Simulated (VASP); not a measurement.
A run of VASP 6.6.1:

File INCAR:

```
  PREC = Accurate
  ENCUT = 500
  EDIFF = 1E-6
  ISMEAR = 0
  SIGMA = 0.2
  LREAL = F
  LASPH = T
  NELM = 120
  ALGO = Normal
  ISIF = 2
  LWAVE = F
  LCHARG = F
  GGA = PE
  NBANDS = 31
  GGA_COMPAT = F
```

KPOINTS

```
Automatic mesh
0
Gamma
  4 4 4
```

POSCAR

```
Si7Mo
1.0
   -2.9643238516      2.9643238516      4.1858703973
    2.9643238516     -2.9643238516      4.1858703973
    2.9643238516      2.9643238516     -4.1858703973
Si Mo
7 1
Direct
    0.7917415632      0.7917415632      0.5834831264
    0.2082584368      0.2082584368      0.4165168736
    0.2082584368      0.7917415632      0.0000000000
    0.7917415632      0.2082584368      0.0000000000
    0.7500000000      0.2500000000      0.5000000000
    0.2081803454      0.2081803454      0.0000000000
    0.7918196546      0.7918196546      0.0000000000
    0.5000000000      0.5000000000      0.0000000000
```

Potentials or basis: VASP PAW PBE potentials, release 64 (Si, Mo_sv).

The run is started by

```sh
$ cat potpaw_PBE.64/Si/POTCAR potpaw_PBE.64/Mo_sv/POTCAR > POTCAR
$ mpirun -np 1 vasp_std > vasp.out
```

Hardware: 1 thread of Intel(R) Xeon(R) Processor (Emerald Rapids), with other jobs on the host.

Problem. How long does it take, and how much memory?

Solution. It took 110 s on 1 thread of Intel(R) Xeon(R) Processor (Emerald Rapids), with other jobs on the host, peak memory 0.33 GiB. Counts: scf iterations 16, k points 13.
